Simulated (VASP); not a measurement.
# BiO (P1) in VASP: single point with PBE

Aim: the single point of BiO with PBE.

All numbers are computed with VASP 6.6.1; they aren't measurements. Logs are shortened: lines on timing, memory, paths and dates and some standing lists are left out, and cuts for length are marked.

## Step 1: The cell of the first run

The typed cell holds 2 atoms: a = 3.937 Å, b = 4.041 Å, c = 3.889 Å, α = 61.54°, β = 60.50°, γ = 60.09°.

## Step 2: Single point, PBE

INCAR

```
SYSTEM = BiO
ALGO     = Normal         ! electronic algorithm
EDIFF    = 1E-6           ! SCF threshold, eV
ENCUT    = 600            ! plane-wave cutoff, eV
GGA      = PE             ! functional
GGA_COMPAT= .False.      
ISIF     = 2              ! what is computed and relaxed
ISMEAR   = 0              ! smearing method
LASPH    = .True.         ! aspherical terms in the spheres
LCHARG   = .False.        ! write CHGCAR
LREAL    = .False.        ! projectors in reciprocal space
LWAVE    = .False.        ! write WAVECAR
NBANDS   = 18             ! bands
NELM     = 120            ! most SCF steps
PREC     = Accurate       ! precision mode
SIGMA    = 0.1            ! smearing width, eV
```

KPOINTS

```
k-points
0
Gamma
  2 2 2
  0 0 0
```

POSCAR

```
BiO
1.0
    1.9467545185      1.1790711838      3.2129833796
   -2.0476024313      1.2455462297      3.2529954119
    0.0071451221     -2.2535119107      3.1697143170
Bi O
1 1
Direct
    0.0072720000      0.0072720000      0.0072720000
    0.2677280000      0.2677280000      0.2677280000
```

Potentials or basis: VASP PAW PBE potentials, release 64 (Bi_d, O).

Launch:

```sh
$ cat potpaw_PBE.64/Bi_d/POTCAR potpaw_PBE.64/O/POTCAR > POTCAR
$ mpirun -np 1 vasp_std > vasp.out
```

OUTCAR:

```text
SYSTEM = BiO
   EDIFF = 1E-6
   ENCUT = 600
   GGA = PE
   ISIF = 2
   ISMEAR = 0
   LASPH = .True.
   LREAL = .False.
   NELM = 120
   PREC = Accurate

 ion  position               nearest neighbor table
   1  0.007  0.007  0.007-   2 2.38   2 2.39   2 2.47   2 2.51
   2  0.268  0.268  0.268-   1 2.38   1 2.39   1 2.47   1 2.51

  Warning from LATTYP: Got some problem with cell dimensions!
  Tried to take original basis but could not verify dimensions!
  LATTYP: Found a triclinic cell.
 ALAT       =     3.9374260894
 B/A-ratio  =     0.9877381346
 C/A-ratio  =     1.0146502659
 COS(alpha) =     0.0033155618
 COS(beta)  =     0.4811747062
 COS(gamma) =     0.4924565851

  Lattice vectors:

 A1 = (   1.9467545185,   1.1790711838,   3.2129833796)
 A2 = (   0.0071451221,  -2.2535119107,   3.1697143170)
 A3 = (   3.9943569498,  -0.0664750459,  -0.0400120323)

Analysis of symmetry for initial positions (statically):
=====================================================================
 Subroutine PRICEL returns:
 Original cell was already a primitive cell.

 Routine SETGRP: Setting up the symmetry group for a
 triclinic supercell.

 Subroutine GETGRP returns: Found  1 space group operations
 (whereof  1 operations were pure point group operations)
 out of a pool of  2 trial point group operations.

The static configuration has the point symmetry C_1 .

Analysis of symmetry for dynamics (positions and initial velocities):
=====================================================================
 Subroutine PRICEL returns:
 Original cell was already a primitive cell.

 Routine SETGRP: Setting up the symmetry group for a
 triclinic supercell.

 Subroutine GETGRP returns: Found  1 space group operations
 (whereof  1 operations were pure point group operations)
 out of a pool of  2 trial point group operations.

The dynamic configuration has the point symmetry C_1 .

 Subroutine INISYM returns: Found  1 space group operations
 (whereof  1 operations are pure point group operations),
 and found     1 'primitive' translations

----------------------------------------------------------------------------------------

                                     Primitive cell

  volume of cell :      44.4339

  direct lattice vectors                    reciprocal lattice vectors
     1.946754518  1.179071184  3.212983380     0.253831012  0.146589987  0.103646132
    -2.047602431  1.245546230  3.252995412    -0.247059722  0.138356191  0.098921406
     0.007145122 -2.253511911  3.169714317    -0.003745032 -0.290582417  0.108904395

  length of vectors
     3.937426089  4.040549502  3.889145901     0.310904049  0.299943972  0.310342285

  position of ions in fractional coordinates (direct lattice)
     0.007272000  0.007272000  0.007272000
     0.267728000  0.267728000  0.267728000

  ion indices of the primitive-cell ions
   primitive index   ion index
                 1           1
                 2           2

----------------------------------------------------------------------------------------

 KPOINTS: k-points

Automatic generation of k-mesh.
 Grid dimensions read from file:
 generate k-points for:    2    2    2

 Generating k-lattice:

  Cartesian coordinates                     Fractional coordinates (reciprocal lattice)
     0.126915506  0.073294994  0.051823066     0.500000000  0.000000000  0.000000000
    -0.123529861  0.069178096  0.049460703     0.000000000  0.500000000 -0.000000000
    -0.001872516 -0.145291209  0.054452198     0.000000000  0.000000000  0.500000000

  Length of vectors
     0.155452025  0.149971986  0.155171142

  Shift w.r.t. Gamma in fractional coordinates (k-lattice)
     0.000000000  0.000000000  0.000000000

 Subroutine IBZKPT returns following result:
 ===========================================

 Found      8 irreducible k-points:

 Following reciprocal coordinates:
            Coordinates               Weight
  0.000000  0.000000  0.000000      1.000000
  0.500000  0.000000  0.000000      1.000000
  0.000000  0.500000  0.000000      1.000000
  0.500000  0.500000  0.000000      1.000000
  0.000000  0.000000  0.500000      1.000000
  0.500000  0.000000  0.500000      1.000000
  0.000000  0.500000  0.500000      1.000000
  0.500000  0.500000  0.500000      1.000000
   k-points           NKPTS =      8   k-points in BZ     NKDIM =      8   number of bands    NBANDS=     18
   number of dos      NEDOS =    301   number of ions     NIONS =      2
   total plane-waves  NPLWV =  32768
   dimension x,y,z NGX =    32 NGY =   32 NGZ =   32
   dimension x,y,z NGXF=    64 NGYF=   64 NGZF=   64
   ions per type =               1   1
   NGX,Y,Z   is equivalent  to a cutoff of  13.51, 13.17, 13.68 a.u.
   NGXF,Y,Z  is equivalent  to a cutoff of  27.02, 26.33, 27.36 a.u.
 SYSTEM =  BiO
   PREC   = accura    normal or accurate (medium, high low for compatibility)
   ISTART =      0    job   : 0-new  1-cont  2-samecut
   ICHARG =      2    charge: 1-file 2-atom 10-const
   ISPIN  =      1    spin polarized calculation?
   LNONCOLLINEAR =      F non collinear calculations
   LSORBIT =      F    spin-orbit coupling
   LASPH  =      T    aspherical Exc in radial PAW
   ENCUT  =  600.0 eV  44.10 Ry    6.64 a.u.   7.86  8.07  7.77*2*pi/ulx,y,z
   NELM   =    120;   NELMIN=  2; NELMDL= -5     # of ELM steps
   EDIFF  = 0.1E-05   stopping-criterion for ELM
   LREAL  =      F    real-space projection
[... 7 lines left out ...]
   TEBEG  =    0.0;   TEEND  =   0.0 temperature during run
   PSTRESS=    0.0 pullay stress
   NELECT =      21.0000    total number of electrons
   NUPDOWN=      -1.0000    fix difference up-down
   EMIN   =  10.00;   EMAX   =-10.00  energy-range for DOS
   EFERMI =   0.00;   METHOD = LEGACY
   ISMEAR =     0;   SIGMA  =   0.10  broadening in eV -4-tet -1-fermi 0-gaus
   EFERMI_NEDOS =   21; number of points for ismear=-14 and -15
   IALGO  =     38    algorithm
   IMIX   =      4    mixing-type and parameters
     AMIX     =   0.40;   BMIX     =  1.00
     AMIX_MAG =   1.60;   BMIX_MAG =  1.00
  volume/ion in A,a.u.               =      22.22       149.93
  Fermi-wavevector in a.u.,A,eV,Ry     =   1.275195  2.409769 22.124738  1.626122
  Thomas-Fermi vector in A             =   2.407921
   LORBIT       =      0    0 simple, 1 ext, 2 COOP (PROOUT), +10 PAW based schemes
   GGA     = PE    functional components
   LHFCALC =     F    Hartree Fock is set to
   AEXX    =    0.0000 exact exchange contribution
   IVDW    =     0    specifies the selected vdW correction
   LEPSILON=     F    determine dielectric tensor
   LRPA    =     F    only Hartree local field effects (RPA)
 non-spin polarized calculation
 Gauss-broadening in eV      SIGMA  =   0.10
  energy-cutoff  :      600.00
  volume of cell :       44.43
 maximum number of plane-waves:      1488
 NGX is ok and might be reduce to    32
   NGX = 15   NGY = 17   NGZ = 15

 number of electron      21.0000003 magnetization

 Free energy of the ion-electron system (eV)
  ---------------------------------------------------
  ext. energy  EPLUGINS =         0.00000000
  ---------------------------------------------------
  free energy    TOTEN  =       -10.77795024 eV

  energy without entropy =      -10.76237281  energy(sigma->0) =      -10.77016153

 E-fermi :   6.5060     XC(G=0):  -9.6657

 val. band max:        6.4723047538   @ k =   0.0000   0.5000   0.0000
 cond. band min:       6.5788299909   @ k =   0.0000   0.0000   0.5000
 fundamental gap:      0.1065252371
 Fermi energy:         6.5059855609

 k-point     1 :       0.0000    0.0000    0.0000
  band No.  band energies     occupation
      1     -17.5987      2.00000
      2     -17.5916      2.00000
      3     -17.5824      2.00000
      4     -17.5620      2.00000
      5     -17.5557      2.00000
      6     -13.1802      2.00000
      7      -4.0495      2.00000
      8       1.9455      2.00000
      9       2.0861      2.00000
     10       2.3295      2.00000
     11       8.1747      0.00000
     12       8.4793      0.00000
     13       8.7480      0.00000
     14      11.5557      0.00000
     15      15.9496      0.00000
     16      16.4954      0.00000
     17      16.6200      0.00000
     18      17.7208      0.00000

 k-point     2 :       0.5000    0.0000    0.0000
  band No.  band energies     occupation
      1     -17.6574      2.00000
      2     -17.5888      2.00000
      3     -17.5748      2.00000
      4     -17.5419      2.00000
      5     -17.5273      2.00000
      6     -12.4909      2.00000
      7      -5.1307      2.00000
      8       1.4478      2.00000
      9       1.6791      2.00000
     10       1.8395      2.00000
     11       6.6327      0.07305
     12       8.4988      0.00000
     13       9.0909      0.00000
     14      12.8071      0.00000
     15      15.1890      0.00000
     16      16.2676      0.00000
     17      16.4289      0.00000
     18      20.1093      0.00000

 k-point     3 :       0.0000    0.5000    0.0000
  band No.  band energies     occupation
      1     -17.6337      2.00000
      2     -17.5955      2.00000
      3     -17.5892      2.00000
      4     -17.5408      2.00000
      5     -17.5307      2.00000
      6     -12.5973      2.00000
      7      -5.0786      2.00000
      8       1.4664      2.00000
      9       1.8135      2.00000
     10       1.9336      2.00000
     11       6.4723      1.36615
     12       8.6677      0.00000
     13       9.3209      0.00000
     14      12.9910      0.00000
     15      15.6328      0.00000
     16      16.2068      0.00000
     17      16.4442      0.00000
     18      20.2818      0.00000

 k-point     4 :       0.5000    0.5000    0.0000
  band No.  band energies     occupation
      1     -17.6978      2.00000
      2     -17.5843      2.00000
      3     -17.5448      2.00000
      4     -17.5347      2.00000
      5     -17.5228      2.00000
      6     -12.3503      2.00000
      7      -5.2357      2.00000
      8       0.7981      2.00000
      9       1.0697      2.00000
     10       3.6339      2.00000
     11       4.4329      2.00000
     12       9.4475      0.00000
     13       9.5087      0.00000
     14      10.8680      0.00000
     15      14.7460      0.00000
     16      20.0049      0.00000
     17      20.0994      0.00000
     18      20.5740      0.00000

 k-point     5 :       0.0000    0.0000    0.5000
  band No.  band energies     occupation
      1     -17.6543      2.00000
      2     -17.5858      2.00000
      3     -17.5795      2.00000
      4     -17.5399      2.00000
      5     -17.5290      2.00000
      6     -12.5029      2.00000
      7      -5.1047      2.00000
      8       1.5094      2.00000
      9       1.6933      2.00000
     10       1.7891      2.00000
     11       6.5788      0.30293
     12       8.4372      0.00000
     13       9.1641      0.00000
     14      12.7939      0.00000
     15      15.2903      0.00000
     16      16.1292      0.00000
     17      16.4209      0.00000
     18      20.0439      0.00000

 k-point     6 :       0.5000    0.0000    0.5000
  band No.  band energies     occupation
      1     -17.6955      2.00000
      2     -17.5872      2.00000
      3     -17.5434      2.00000
      4     -17.5313      2.00000
      5     -17.5266      2.00000
      6     -12.3385      2.00000
      7      -5.0835      2.00000
      8       0.7560      2.00000
      9       0.8928      2.00000
     10       3.6464      2.00000
     11       4.3088      2.00000
     12       9.1401      0.00000
     13       9.6548      0.00000
     14      10.9018      0.00000
     15      14.6619      0.00000
     16      19.6333      0.00000
     17      20.0105      0.00000
     18      20.5450      0.00000

 k-point     7 :       0.0000    0.5000    0.5000
  band No.  band energies     occupation
      1     -17.6978      2.00000
      2     -17.5852      2.00000
      3     -17.5438      2.00000
      4     -17.5362      2.00000
      5     -17.5217      2.00000
      6     -12.3255      2.00000
      7      -5.1059      2.00000
      8       0.6937      2.00000
      9       0.9582      2.00000
     10       3.5484      2.00000
     11       4.3965      2.00000
     12       9.3016      0.00000
     13       9.5105      0.00000
     14      10.8959      0.00000
     15      14.6650      0.00000
     16      19.6365      0.00000
     17      19.9217      0.00000
     18      20.5515      0.00000

 k-point     8 :       0.5000    0.5000    0.5000
  band No.  band energies     occupation
      1     -17.6580      2.00000
      2     -17.5791      2.00000
      3     -17.5712      2.00000
      4     -17.5438      2.00000
      5     -17.5388      2.00000
      6     -12.5693      2.00000
      7      -4.6904      2.00000
      8       1.2900      2.00000
      9       1.4695      2.00000
     10       1.6766      2.00000
     11       6.5860      0.25787
     12       8.5614      0.00000
     13       8.8365      0.00000
     14      12.7432      0.00000
     15      15.6953      0.00000
     16      16.3065      0.00000
     17      16.6432      0.00000
     18      19.8062      0.00000

------------------------ aborting loop because EDIFF is reached ----------------------------------------

  FORCE on cell =-STRESS in cart. coord.  units (eV):
  Direction    XX          YY          ZZ          XY          YZ          ZX
  --------------------------------------------------------------------------------------
  -------------------------------------------------------------------------------------
  Total       -1.2210384     -1.2690843     -1.6005801     -0.1286141     -0.0460281     -0.0358024
  in kB      -44.0276936    -45.7601120    -57.7130507     -4.6375132     -1.6596622     -1.2909485
  external PRESSURE =     -49.1669521 kB  Pullay stress =       0.0000000 kB

 VOLUME and BASIS-vectors are now :
 -----------------------------------------------------------------------------
  energy-cutoff  :      600.00
  volume of cell :       44.43
      direct lattice vectors                 reciprocal lattice vectors
     1.946754518  1.179071184  3.212983380     0.253831012  0.146589987  0.103646132
    -2.047602431  1.245546230  3.252995412    -0.247059722  0.138356191  0.098921406
     0.007145122 -2.253511911  3.169714317    -0.003745032 -0.290582417  0.108904395

 POSITION                                       TOTAL-FORCE (eV/Angst)
 -----------------------------------------------------------------------------------
     -0.00068      0.00124      0.07007         0.041934     -0.026805      0.257403
     -0.02509      0.04581      2.57974        -0.041934      0.026805     -0.257403
 -----------------------------------------------------------------------------------
    total drift:                               -0.000266      0.000215      0.000292

  FREE ENERGIE OF THE ION-ELECTRON SYSTEM (eV)
  ---------------------------------------------------
  free  energy   TOTEN  =       -10.7779502437 eV

  energy  without entropy=      -10.7623728098  energy(sigma->0) =      -10.77016153
```

Wall time 7.1 s (1 thread of Intel Xeon Platinum 8259CL at 2.50GHz (Skylake/Cascade Lake), shared host); peak memory 0.17 GiB.

What came out:

```yaml
Free_energy: -10.7780 eV
Pressure: -4.9 GPa
Largest_force: 0.262 eV/Å
Band_gap_on_the_k_mesh: zero (an odd number of electrons rules out a gap without spin polarisation)
```

Forces on the atoms (eV/Å):
```
Bi   0.042 -0.027  0.257
O   -0.042  0.027 -0.257
```

Levels at points of the mesh, in eV from the Fermi level:
| k point | band 6 | band 7 | band 8 | band 9 | band 10 | band 11 | band 12 | band 13 | band 14 | band 15 |
| --- | --- | --- | --- | --- | --- | --- | --- | --- | --- | --- |
| (0.00, 0.00, 0.00) | -19.69 | -10.56 | -4.56 | -4.42 | -4.18 | 1.67 | 1.97 | 2.24 | 5.05 | 9.44 |
| (0.50, 0.00, 0.00) | -19.00 | -11.64 | -5.06 | -4.83 | -4.67 | 0.13 | 1.99 | 2.58 | 6.30 | 8.68 |
| (0.00, 0.50, 0.00) | -19.10 | -11.58 | -5.04 | -4.69 | -4.57 | -0.03 | 2.16 | 2.81 | 6.49 | 9.13 |
| (0.50, 0.50, 0.00) | -18.86 | -11.74 | -5.71 | -5.44 | -2.87 | -2.07 | 2.94 | 3.00 | 4.36 | 8.24 |
| (0.00, 0.00, 0.50) | -19.01 | -11.61 | -5.00 | -4.81 | -4.72 | 0.07 | 1.93 | 2.66 | 6.29 | 8.78 |
| (0.50, 0.00, 0.50) | -18.84 | -11.59 | -5.75 | -5.61 | -2.86 | -2.20 | 2.63 | 3.15 | 4.40 | 8.16 |
| (0.00, 0.50, 0.50) | -18.83 | -11.61 | -5.81 | -5.55 | -2.96 | -2.11 | 2.80 | 3.00 | 4.39 | 8.16 |
| (0.50, 0.50, 0.50) | -19.08 | -11.20 | -5.22 | -5.04 | -4.83 | 0.08 | 2.06 | 2.33 | 6.24 | 9.19 |

Caveat: the k points lie up to 0.98 Å⁻¹ apart, too coarse for converged energies and pressures of a metal; spin-orbit coupling is left out, which moves the levels of the heavy elements; an odd number of electrons without spin polarisation forces a metal; a magnetic or distorted state may lie lower.

The gap in the log of VASP goes by the Fermi energy; the results here count the filled bands.